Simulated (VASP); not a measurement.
# C19O in VASP: single point with PBE

Aim: the single point of C19O with PBE.

Everything below comes from runs of VASP 6.6.1. Logs are shortened: lines on timing, memory, paths and dates and some standing lists are left out, and cuts for length are marked.

### 1 The cell of the first run

The cell holds a slab with vacuum, 20 atoms: a = 7.398 Å, b = 7.398 Å, c = 11.000 Å, α = 90.00°, β = 90.00°, γ = 120.00°.

### 2 Single point, PBE

INCAR

```
SYSTEM = C19O
PREC = Accurate ; ENCUT = 1000
EDIFF = 1E-6 ; ISMEAR = -1
SIGMA = 0.05 ; LREAL = Auto
LASPH = .TRUE. ; NELM = 120
ALGO = Normal ; ISIF = 2
LWAVE = .FALSE. ; LCHARG = .FALSE.
GGA = PE ; NBANDS = 57
GGA_COMPAT = .FALSE. ; NELMDL = -8
```

KPOINTS

```
regular mesh
0
G
  2 2 1
  0 0 0
```

POSCAR

```
C19O
1.0
    7.3980000000      0.0000000000      0.0000000000
   -3.6990000000      6.4068560000      0.0000000000
    0.0000000000      0.0000000000     11.0000000000
C O
19 1
Direct
   -0.0084562854     -0.0133302512      0.0696440909
    0.2151494124      0.0984707632      0.0696166364
   -0.0072385928      0.3208845337      0.0696523636
    0.2139437177      0.4314673219      0.0696502727
   -0.0075795830      0.6529984442      0.0696412727
    0.2142805585      0.7639244584      0.0696357273
    0.3260937174     -0.0124738249      0.0696029091
    0.5472912998      0.0981159870      0.0696304545
    0.3257473922      0.3196653710      0.0696312727
    0.5476522146      0.4306096469      0.0696371818
    0.3248909901      0.6533188821      0.0696446364
    0.5484744836      0.7651203648      0.0696484545
    0.6590889995     -0.0136611467      0.0696461818
    0.8809596541      0.0972815684      0.0696541818
    0.6582533968      0.3200304486      0.0696409091
    0.8818516669      0.4318214737      0.0696440909
    0.6594434642      0.6541940384      0.0696563636
    0.8806288632      0.7647916544      0.0696466364
    0.5231025355      0.2085651683      0.4088159091
    0.3571624777      0.1763528008      0.4212966364
```

Potentials or basis: VASP PAW PBE potentials, release 64 (C_h, O_h).

The run is started by

```bash
> cat potpaw_PBE.64/C_h/POTCAR potpaw_PBE.64/O_h/POTCAR > POTCAR
> mpirun -np 1 vasp_std > vasp.out
```

OUTCAR:

```text
SYSTEM = C19O
   PREC = Accurate
   ENCUT = 1000
   EDIFF = 1E-6
   ISMEAR = -1
   LREAL = Auto
   LASPH = .TRUE.
   NELM = 120
   ISIF = 2
   GGA = PE
   NELMDL = -8

 ion  position               nearest neighbor table
   1  0.992  0.987  0.070-  14 1.42  18 1.42   2 1.43
   2  0.215  0.098  0.070-   9 1.42   7 1.42   1 1.43
   3  0.993  0.321  0.070-   4 1.42  16 1.42  14 1.43
   4  0.214  0.431  0.070-   3 1.42  11 1.42   9 1.43
   5  0.992  0.653  0.070-  16 1.42   6 1.42  18 1.43
   6  0.214  0.764  0.070-  11 1.42   5 1.42   7 1.43
[... 10 lines left out ...]
  17  0.659  0.654  0.070-  18 1.42  12 1.42  10 1.43
  18  0.881  0.765  0.070-  17 1.42   1 1.42   5 1.43
  19  0.523  0.209  0.409-  20 1.14
  20  0.357  0.176  0.421-  19 1.14

  LATTYP: Found a hexagonal cell.
 ALAT       =     7.3980000000
 C/A-ratio  =     1.4868883482

  Lattice vectors:

 A1 = (   7.3980000000,   0.0000000000,   0.0000000000)
 A2 = (  -3.6990000000,   6.4068560000,   0.0000000000)
 A3 = (   0.0000000000,   0.0000000000,  11.0000000000)

Analysis of symmetry for initial positions (statically):
=====================================================================
 Subroutine PRICEL returns:
 Original cell was already a primitive cell.

 Routine SETGRP: Setting up the symmetry group for a
 hexagonal supercell.

 Subroutine GETGRP returns: Found  1 space group operations
 (whereof  1 operations were pure point group operations)
 out of a pool of 24 trial point group operations.

The static configuration has the point symmetry C_1 .

Analysis of symmetry for dynamics (positions and initial velocities):
=====================================================================
 Subroutine PRICEL returns:
 Original cell was already a primitive cell.

 Routine SETGRP: Setting up the symmetry group for a
 hexagonal supercell.

 Subroutine GETGRP returns: Found  1 space group operations
 (whereof  1 operations were pure point group operations)
 out of a pool of 24 trial point group operations.

The dynamic configuration has the point symmetry C_1 .

 Subroutine INISYM returns: Found  1 space group operations
 (whereof  1 operations are pure point group operations),
 and found     1 'primitive' translations

----------------------------------------------------------------------------------------

                                     Primitive cell
[... 109 lines left out ...]
   NSW    =      0    number of steps for IOM
   IBRION =     -1    ionic relax: 0-MD 1-quasi-New 2-CG
   NFREE  =      0    steps in history (QN), initial steepest desc. (CG)
   ISIF   =      2    stress and relaxation
   ISYM   =      2    0-nonsym 1-usesym 2-fastsym
   POTIM  = 0.5000    time-step for ionic-motion
   TEBEG  =    0.0;   TEEND  =   0.0 temperature during run
   PSTRESS=    0.0 pullay stress
   NELECT =      82.0000    total number of electrons
   NUPDOWN=      -1.0000    fix difference up-down
   EMIN   =  10.00;   EMAX   =-10.00  energy-range for DOS
   EFERMI =   0.00;   METHOD = LEGACY
   ISMEAR =    -1;   SIGMA  =   0.05  broadening in eV -4-tet -1-fermi 0-gaus
   EFERMI_NEDOS =   21; number of points for ismear=-14 and -15
   IALGO  =     38    algorithm
   IMIX   =      4    mixing-type and parameters
     AMIX     =   0.40;   BMIX     =  1.00
     AMIX_MAG =   1.60;   BMIX_MAG =  1.00
  volume/ion in A,a.u.               =      26.07       175.92
  Fermi-wavevector in a.u.,A,eV,Ry     =   0.883681  1.669915 10.624679  0.780892
  Thomas-Fermi vector in A             =   2.004480
   LORBIT       =      0    0 simple, 1 ext, 2 COOP (PROOUT), +10 PAW based schemes
   GGA     = PE    functional components
   LHFCALC =     F    Hartree Fock is set to
   AEXX    =    0.0000 exact exchange contribution
   IVDW    =     0    specifies the selected vdW correction
   LEPSILON=     F    determine dielectric tensor
   LRPA    =     F    only Hartree local field effects (RPA)
 non-spin polarized calculation
  energy-cutoff  :     1000.00
  volume of cell :      521.38
 maximum number of plane-waves:     37478
 NGX is ok and might be reduce to    80

 number of electron      82.0000001 magnetization

 Free energy of the ion-electron system (eV)
  ---------------------------------------------------
  ext. energy  EPLUGINS =         0.00000000
  ---------------------------------------------------
  free energy    TOTEN  =      -180.90554614 eV

  energy without entropy =     -180.85070214  energy(sigma->0) =     -180.87812414

 E-fermi :  -0.9613     XC(G=0):  -4.6629

 val. band max:       -1.0194294149   @ k =   0.0000   0.0000   0.0000
 cond. band min:      -0.9033501066   @ k =   0.0000   0.0000   0.0000
 fundamental gap:      0.1160793083
 Fermi energy:        -0.9612677190

 k-point     1 :       0.0000    0.0000    0.0000
  band No.  band energies     occupation
      1     -25.9143      2.00000
      2     -20.4883      2.00000
      3     -17.9505      2.00000
      4     -17.9457      2.00000
      5     -17.8952      2.00000
      6     -17.8928      2.00000
[... 213 lines left out ...]
     52       4.4212      0.00000
     53       4.7379      0.00000
 [bands above 53 left out]

------------------------ aborting loop because EDIFF is reached ----------------------------------------

  FORCE on cell =-STRESS in cart. coord.  units (eV):
  Direction    XX          YY          ZZ          XY          YZ          ZX
  --------------------------------------------------------------------------------------
  -------------------------------------------------------------------------------------
  Total        0.6768519      0.7027125     -0.0950824     -0.0015273      0.0032023      0.0083100
  in kB        2.0799471      2.1594159     -0.2921856     -0.0046935      0.0098406      0.0255364
  external PRESSURE =       1.3157258 kB  Pullay stress =       0.0000000 kB

 VOLUME and BASIS-vectors are now :
 -----------------------------------------------------------------------------
  energy-cutoff  :     1000.00
  volume of cell :      521.38
      direct lattice vectors                 reciprocal lattice vectors
     7.398000000  0.000000000  0.000000000     0.135171668  0.078041398  0.000000000
    -3.699000000  6.406856000  0.000000000     0.000000000  0.156082796  0.000000000
     0.000000000  0.000000000 11.000000000     0.000000000  0.000000000  0.090909091

 POSITION                                       TOTAL-FORCE (eV/Angst)
 -----------------------------------------------------------------------------------
      3.68575      6.32145      0.76608        -0.000620      0.002046     -0.000718
      1.22743      0.63089      0.76578        -0.003518     -0.001838      0.000463
      6.15750      2.05586      0.76618         0.000910     -0.006597     -0.000299
     -0.01324      2.76435      0.76615         0.002758     -0.004889     -0.000166
      4.92648      4.18367      0.76605        -0.001044     -0.000847      0.000053
     -1.24051      4.89435      0.76599         0.007029     -0.000173     -0.000114
[... 12 lines left out ...]
      3.09843      1.33625      4.49698        -0.024505     -0.004580      0.002917
      1.98996      1.12987      4.63426         0.025852      0.004913     -0.002521
 -----------------------------------------------------------------------------------
    total drift:                                0.000104     -0.000233      0.000890

  FREE ENERGIE OF THE ION-ELECTRON SYSTEM (eV)
  ---------------------------------------------------
  free  energy   TOTEN  =      -180.9055461399 eV

  energy  without entropy=     -180.8507021364  energy(sigma->0) =     -180.87812414
```

OSZICAR:

```text
N       E                     dE             d eps       ncg     rms          rms(c)
DAV:   1     0.860915284242E+03    0.86092E+03   -0.46473E+04   456   0.194E+03
DAV:   2    -0.474608838193E+01   -0.86566E+03   -0.82016E+03   709   0.329E+02
DAV:   3    -0.184576355442E+03   -0.17983E+03   -0.17855E+03   544   0.156E+02
[... 17 lines left out ...]
DAV:  21    -0.180905530888E+03   -0.24997E-04   -0.25004E-06   472   0.398E-03    0.164E-03
DAV:  22    -0.180905542010E+03   -0.11122E-04   -0.16614E-06   440   0.310E-03    0.553E-04
DAV:  23    -0.180905544507E+03   -0.24963E-05   -0.23797E-07   376   0.151E-03    0.778E-04
DAV:  24    -0.180905545891E+03   -0.13844E-05   -0.14531E-07   368   0.109E-03    0.323E-04
DAV:  25    -0.180905546140E+03   -0.24870E-06   -0.37166E-08   384   0.665E-04
   1 F= -.18090555E+03 E0= -.18087812E+03  d E =-.548440E-01
```

Wall time 11 min (1 thread of Intel Xeon 6975P-C (Granite Rapids), shared host); peak memory 1.4 GiB.

What came out:

```yaml
Free_energy: -180.9055 eV
Largest_force: 0.026 eV/Å
Band_gap_on_the_k_mesh: 0.12 eV
```

Forces in eV/Å, atoms in the order of the input:
```
C   -0.001  0.002 -0.001
C   -0.004 -0.002  0.000
C    0.001 -0.007  0.000
C    0.003 -0.005  0.000
C   -0.001 -0.001  0.000
C    0.007  0.000  0.000
C   -0.002 -0.001  0.001
C    0.002  0.007 -0.001
C   -0.002  0.002  0.000
C   -0.006 -0.002  0.000
C   -0.006  0.005  0.000
C    0.007  0.007  0.000
C    0.004 -0.006  0.001
C    0.002  0.001  0.000
C    0.007 -0.007  0.000
C   -0.005 -0.003  0.000
C   -0.005  0.006  0.000
C   -0.001  0.004  0.000
C   -0.025 -0.005  0.003
O    0.026  0.005 -0.003
```

Caveat: the k points lie up to 0.49 Å⁻¹ apart; there is no dipole correction, which matters where the two faces differ.
